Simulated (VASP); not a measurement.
# Mg2PbN2 (P-3m1) in VASP: notebook, part 2 of 2

VASP 6.6.1.

### 3 Single point, PBE

This run uses another cell than the first one, of 14.96 Å³/atom.

Contents of INCAR:

```
SYSTEM = Mg2PbN2
PREC     = Accurate       ! precision mode
ENCUT    = 600            ! plane-wave cutoff, eV
EDIFF    = 1E-6           ! SCF threshold, eV
ISMEAR   = -1             ! smearing method
SIGMA    = 0.05           ! smearing width, eV
LREAL    = .False.        ! projectors in reciprocal space
LASPH    = .True.         ! aspherical terms in the spheres
NELM     = 120            ! most SCF steps
ALGO     = Normal         ! electronic algorithm
ISIF     = 2              ! what is computed and relaxed
LWAVE    = .False.        ! write WAVECAR
LCHARG   = .False.        ! write CHGCAR
GGA      = PE             ! functional
NBANDS   = 22             ! bands
GGA_COMPAT= .False.
```

Contents of KPOINTS:

```
regular mesh
0
Gamma
  9 9 4
  0 0 0
```

Contents of POSCAR:

```
Mg2PbN2
1.0
    3.6268635271      0.0000000000      0.0000000000
   -1.8134317635      3.1409559505      0.0000000000
    0.0000000000      0.0000000000      6.5658920000
Pb Mg N
1 2 2
Direct
    0.0000000000      0.0000000000      0.5000000000
    0.3333333333      0.6666666667      0.8612240000
    0.6666666667      0.3333333333      0.1387760000
    0.3333333333      0.6666666667      0.2025450000
    0.6666666667      0.3333333333      0.7974550000
```

Potentials or basis: VASP PAW PBE potentials, release 64 (Pb_d, Mg, N).

On the command line:

```console
cat potpaw_PBE.64/Pb_d/POTCAR potpaw_PBE.64/Mg/POTCAR potpaw_PBE.64/N/POTCAR > POTCAR
mpirun -np 1 vasp_std > vasp.out
```

OUTCAR:

```text
SYSTEM = Mg2PbN2
   PREC = Accurate
   ENCUT = 600
   EDIFF = 1E-6
   ISMEAR = -1
   LREAL = .False.
   LASPH = .True.
   NELM = 120
   ISIF = 2
   GGA = PE

 ion  position               nearest neighbor table
   1  0.000  0.000  0.500-   4 2.86   5 2.86   4 2.86   5 2.86   5 2.86   4 2.86   2 3.16   3 3.16
                             2 3.16   3 3.16   2 3.16   3 3.16
   2  0.333  0.667  0.861-   5 2.14   5 2.14   5 2.14   4 2.24   3 2.78   3 2.78   3 2.78   1 3.16
                             1 3.16   1 3.16
   3  0.667  0.333  0.139-   4 2.14   4 2.14   4 2.14   5 2.24   2 2.78   2 2.78   2 2.78   1 3.16
                             1 3.16   1 3.16
   4  0.333  0.667  0.203-   3 2.14   3 2.14   3 2.14   2 2.24   1 2.86   1 2.86   1 2.86
   5  0.667  0.333  0.797-   2 2.14   2 2.14   2 2.14   3 2.24   1 2.86   1 2.86   1 2.86

  LATTYP: Found a hexagonal cell.
 ALAT       =     3.6268635271
 C/A-ratio  =     1.8103498935

  Lattice vectors:

 A1 = (   3.6268635271,   0.0000000000,   0.0000000000)
 A2 = (  -1.8134317635,   3.1409559505,   0.0000000000)
 A3 = (   0.0000000000,   0.0000000000,   6.5658920000)

Analysis of symmetry for initial positions (statically):
[... 183 lines left out ...]
 fundamental gap:      0.1844264830
 Fermi energy:         5.5147117822

 k-point     1 :       0.0000    0.0000    0.0000
  band No.  band energies     occupation
      1     -11.7362      2.00000
      2     -11.7362      2.00000
      3     -11.6894      2.00000
      4     -11.5534      2.00000
      5     -11.5534      2.00000
      6      -8.6670      2.00000
[... 589 lines left out ...]
     21      14.2397      0.00000
     22      14.7843      0.00000

 [... further k-points ...]

------------------------ aborting loop because EDIFF is reached ----------------------------------------

  FORCE on cell =-STRESS in cart. coord.  units (eV):
  Direction    XX          YY          ZZ          XY          YZ          ZX
  --------------------------------------------------------------------------------------
  -------------------------------------------------------------------------------------
  Total       -0.2220287     -0.2220287     -0.1988200     -0.0000000      0.0000000     -0.0000000
  in kB       -4.7559017     -4.7559017     -4.2587667     -0.0000000      0.0000000     -0.0000000
  external PRESSURE =      -4.5901901 kB  Pullay stress =       0.0000000 kB

 VOLUME and BASIS-vectors are now :
 -----------------------------------------------------------------------------
  energy-cutoff  :      600.00
  volume of cell :       74.80
      direct lattice vectors                 reciprocal lattice vectors
     3.626863527  0.000000000  0.000000000     0.275720328  0.159187205  0.000000000
    -1.813431763  3.140955950  0.000000000     0.000000000  0.318374411  0.000000000
     0.000000000  0.000000000  6.565892000     0.000000000  0.000000000  0.152302231

 POSITION                                       TOTAL-FORCE (eV/Angst)
 -----------------------------------------------------------------------------------
      0.00000      0.00000      3.28295         0.000000     -0.000000      0.000000
     -0.00000      2.09397      5.65470         0.000000      0.000000     -0.002412
      1.81343      1.04699      0.91119         0.000000     -0.000000      0.002412
     -0.00000      2.09397      1.32989        -0.000000     -0.000000     -0.007972
      1.81343      1.04699      5.23600         0.000000     -0.000000      0.007972
 -----------------------------------------------------------------------------------
    total drift:                               -0.000000     -0.000000      0.000000

  FREE ENERGIE OF THE ION-ELECTRON SYSTEM (eV)
  ---------------------------------------------------
  free  energy   TOTEN  =       -24.1009857931 eV

  energy  without entropy=      -24.0994419841  energy(sigma->0) =      -24.10021389
```

It took 2.1 min on 1 thread of Intel Xeon 8481C, shared host; peak memory 0.27 GiB.

What came out:

```
Free energy            : -24.1010 eV
Pressure               : -0.5 GPa
Largest force          : 0.008 eV/Å
Band gap on the k mesh : 0.09 eV (least direct gap 0.25 eV)
```

Forces in eV/Å, atoms in the order of the input:
```
Pb   0.000  0.000  0.000
Mg   0.000  0.000 -0.002
Mg   0.000  0.000  0.002
N    0.000  0.000 -0.008
N    0.000  0.000  0.008
```

Caveat: the smearing spreads over this small gap; spin-orbit coupling is left out, which moves the levels of the heavy elements. A k mesh can miss the band edges.

### 4 Single point, PBE

This run uses another cell than the first one, of 14.81 Å³/atom.

Contents of INCAR:

```
PREC = Accurate
ENCUT = 600
EDIFF = 1E-6
ISMEAR = -1
SIGMA = 0.05
LREAL = False
LASPH = True
NELM = 120
ALGO = Normal
ISIF = 2
LWAVE = False
LCHARG = False
GGA = PE
NBANDS = 22
GGA_COMPAT = False
```

Contents of KPOINTS:

```
Automatic mesh
0
Gamma
  7 7 4
```

POSCAR: that of step 3 with these lines changed.

```diff
@@ -4,3 +4,3 @@
    -1.8134317635      3.1409559505      0.0000000000
-    0.0000000000      0.0000000000      6.5658920000
+    0.0000000000      0.0000000000      6.5002330800
 Pb Mg N
```

On the command line:

```console
cat potpaw_PBE.64/Pb_d/POTCAR potpaw_PBE.64/Mg/POTCAR potpaw_PBE.64/N/POTCAR > POTCAR
mpirun -np 1 vasp_std > vasp.out
```

Wall time 59 s (1 thread of Intel Xeon 8481C, shared host); peak memory 0.25 GiB.

Results (log left out):

```yaml
Free_energy: -24.0975 eV
Pressure: 0.5 GPa
Largest_force: 0.027 eV/Å
Band_gap_on_the_k_mesh: 0.17 eV (least direct gap 0.23 eV)
```

Forces in eV/Å, atoms in the order of the input:
```
Pb   0.000  0.000  0.000
Mg   0.000  0.000 -0.001
Mg   0.000  0.000  0.001
N    0.000  0.000  0.027
N    0.000  0.000 -0.027
```

Stress tensor (GPa, compression positive):
```
0.11 0.00 0.00
0.00 0.11 0.00
0.00 0.00 1.23
```

Levels at points of the mesh, in eV from the valence-band top:
| k point | band 11 | band 12 | band 13 | band 14 | band 15 | band 16 | band 17 | band 18 |
| --- | --- | --- | --- | --- | --- | --- | --- | --- |
| (0.00, 0.00, 0.00) | -1.58 | -1.58 | -1.38 | -1.38 | 1.85 | 4.11 | 5.16 | 5.16 |
| (0.00, 0.00, 0.50) | -1.67 | -1.27 | -1.27 | 0.00 | 0.23 | 5.10 | 5.10 | 5.62 |

Caveat: spin-orbit coupling is left out, which moves the levels of the heavy elements.

### 5 Summary

| cell | k mesh | gap on the mesh (eV) | pressure (GPa) | largest force (eV/Å) |
| --- | --- | --- | --- | --- |
| a = 3.627, b = 3.627, c = 6.435 Å, angles 90.0, 90.0, 120.0°, 5 atoms | 7 × 7 × 4 | 0.20 | 1.5 | 0.07 |
| a = 3.627, b = 3.627, c = 6.566 Å, angles 90.0, 90.0, 120.0°, 5 atoms | 9 × 9 × 4 | 0.09 | -0.5 | 0.01 |
| a = 3.627, b = 3.627, c = 6.500 Å, angles 90.0, 90.0, 120.0°, 5 atoms | 7 × 7 × 4 | 0.17 | 0.5 | 0.03 |

Alike in all rows: task single point; level PBE; potentials or basis VASP PAW PBE potentials, release 64 (Pb_d, Mg, N); no spin polarisation; cutoff (eV) 600; smearing fermi-dirac 0.05 eV.

Caveats: spin-orbit coupling is left out, which moves the levels of the heavy elements; the smearing spreads over this small gap (at least some runs).

Absolute energies hang on the potentials; compare differences alone.

The gap in the log of VASP goes by the Fermi energy; the results here count the filled bands.